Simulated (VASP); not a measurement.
Mg5Zn11Si16P32: single point with PBEsol

Mg5Zn11Si16P32:

```
CELL_PARAMETERS angstrom
10.89210 -0.00006 -0.00001
-0.00006 10.89995 -0.00001
-0.00001 -0.00001 10.42307
ATOMIC_POSITIONS crystal
Mg 0.00004 0.00058 0.99901
Mg 0.49976 0.75031 0.24950
Mg 0.25246 0.99935 0.75092
Mg 0.74907 0.99767 0.74986
Mg 0.24921 0.24980 0.49915
Zn 0.00003 0.50000 0.00124
Zn 0.50094 0.00155 0.00102
Zn 0.49802 0.49982 0.00077
Zn 0.99870 0.24855 0.25017
Zn 0.00093 0.74997 0.25049
Zn 0.50143 0.24998 0.25041
Zn 0.24954 0.50037 0.75019
Zn 0.74974 0.49965 0.75027
Zn 0.24864 0.75053 0.50008
Zn 0.75089 0.25080 0.49972
Zn 0.75003 0.74814 0.49974
Si 0.99832 0.99761 0.49780
Si 0.99783 0.50301 0.49705
Si 0.50400 0.00017 0.49942
Si 0.50241 0.50050 0.50093
Si 0.25053 0.00094 0.24707
Si 0.24739 0.50013 0.25062
Si 0.75130 0.00218 0.24961
Si 0.75306 0.49780 0.25054
Si 0.25358 0.25587 0.00168
Si 0.25024 0.74540 0.99737
Si 0.74803 0.25608 0.00216
Si 0.75022 0.74443 0.00027
Si 0.99746 0.25837 0.74972
Si 0.00046 0.74184 0.74626
Si 0.50297 0.25654 0.75223
Si 0.50088 0.74495 0.74959
P 0.13954 0.13309 0.12895
P 0.13339 0.62490 0.12528
P 0.63371 0.12596 0.12428
P 0.63883 0.61588 0.12138
P 0.10256 0.12478 0.62743
P 0.11845 0.62133 0.62216
P 0.61146 0.13198 0.62170
P 0.61981 0.62389 0.62439
P 0.36797 0.37761 0.12843
P 0.35972 0.87899 0.11613
P 0.86881 0.37379 0.12670
P 0.86064 0.86918 0.12861
P 0.38066 0.10920 0.36959
P 0.36916 0.61062 0.38054
P 0.87528 0.11680 0.37437
P 0.87347 0.61905 0.37351
P 0.11661 0.38790 0.36902
P 0.12607 0.88429 0.37318
P 0.62589 0.38288 0.37473
P 0.63337 0.88926 0.38029
P 0.12626 0.36962 0.87497
P 0.12357 0.85183 0.87205
P 0.62498 0.37198 0.87704
P 0.61891 0.85772 0.88168
P 0.38880 0.38168 0.63059
P 0.39129 0.86891 0.61933
P 0.88125 0.37918 0.62252
P 0.88881 0.86594 0.61962
P 0.38211 0.14244 0.88026
P 0.37490 0.62920 0.87401
P 0.87300 0.14891 0.87550
P 0.87459 0.62977 0.87369
```

| Quantity | Value |
| --- | --- |
| Program | VASP 6.6.1 |
| Task | single point |
| Functional | PBEsol |
| Potentials or basis | VASP PAW PBE potentials, release 64 (Mg, Zn, Si, P) |
| Cutoff | 520 eV |
| k mesh | 1 × 1 × 1, shifted |
| Occupations | fermi-dirac, width 0.05 eV |
| Spin | no spin polarisation |

- Pressure: 0.1 GPa
- Largest force: 0.084 eV/Å
- Band gap on the k mesh: 1.82 eV

Forces in eV/Å, atoms in the order of the input:
```
Mg   0.029  0.019  0.003
Mg   0.034  0.031  0.002
Mg   0.032  0.028 -0.003
Mg   0.036  0.029  0.005
Mg   0.030  0.036 -0.004
Zn   0.000 -0.008  0.002
Zn   0.002 -0.009 -0.003
Zn   0.007 -0.012  0.006
Zn  -0.013  0.002  0.006
Zn  -0.010 -0.001 -0.002
Zn  -0.007  0.005 -0.004
Zn  -0.019  0.003 -0.004
Zn  -0.013  0.002 -0.001
Zn   0.000 -0.005  0.006
Zn   0.004 -0.004 -0.009
Zn   0.002 -0.014  0.001
Si  -0.062 -0.019  0.001
Si  -0.056 -0.052  0.005
Si  -0.063 -0.025 -0.003
Si  -0.052 -0.044 -0.010
Si  -0.048 -0.068  0.009
Si  -0.021 -0.056 -0.005
Si  -0.051 -0.059 -0.016
Si  -0.036 -0.061  0.010
Si  -0.059 -0.041 -0.015
Si  -0.066 -0.046  0.011
Si  -0.064 -0.039 -0.005
Si  -0.058 -0.026  0.007
Si  -0.038 -0.067 -0.018
Si  -0.040 -0.060  0.022
Si  -0.032 -0.059 -0.008
Si  -0.037 -0.061  0.000
P    0.018  0.006 -0.021
P    0.043  0.043 -0.025
P    0.042  0.032  0.008
P    0.007  0.040 -0.008
P   -0.015  0.001  0.028
P    0.016  0.025 -0.004
P   -0.014  0.028  0.021
P    0.017  0.040  0.000
P    0.005  0.045  0.009
P   -0.002  0.024  0.011
P    0.010  0.026  0.014
P    0.002  0.020  0.016
P    0.038 -0.009  0.022
P    0.016 -0.001  0.022
P    0.053  0.016  0.004
P    0.014  0.015 -0.002
P    0.031  0.017  0.016
P    0.045  0.051 -0.014
P    0.036  0.036 -0.003
P    0.014  0.013 -0.032
P    0.047  0.012  0.005
P    0.000 -0.003  0.022
P    0.038  0.006  0.004
P    0.015  0.002  0.013
P    0.015  0.001 -0.031
P    0.019  0.034 -0.008
P    0.043  0.040 -0.006
P    0.015  0.037  0.015
P    0.002  0.018 -0.026
P    0.039  0.041  0.011
P    0.003 -0.015 -0.037
P    0.056  0.040 -0.008
```

Stress tensor (GPa, compression positive):
```
 0.09 -0.60  0.06
-0.60  0.10  0.10
 0.06  0.10  0.09
```

Levels at points of the mesh, in eV from the valence-band top:
| k point | band 181 | band 182 | band 183 | band 184 | band 185 | band 186 |
| --- | --- | --- | --- | --- | --- | --- |
| (0.25, 0.25, 0.25) | -0.21 | -0.15 | 0.00 | 1.82 | 1.90 | 1.93 |

It took 29 min on 1 thread of Intel Xeon 8481C, on a shared host, peak memory 1.3 GiB.

Caveat: the PAW data sets were made with another functional, which shifts forces and pressure a little; a shifted mesh leaves out Γ, where band edges can lie. A k mesh can miss the band edges.
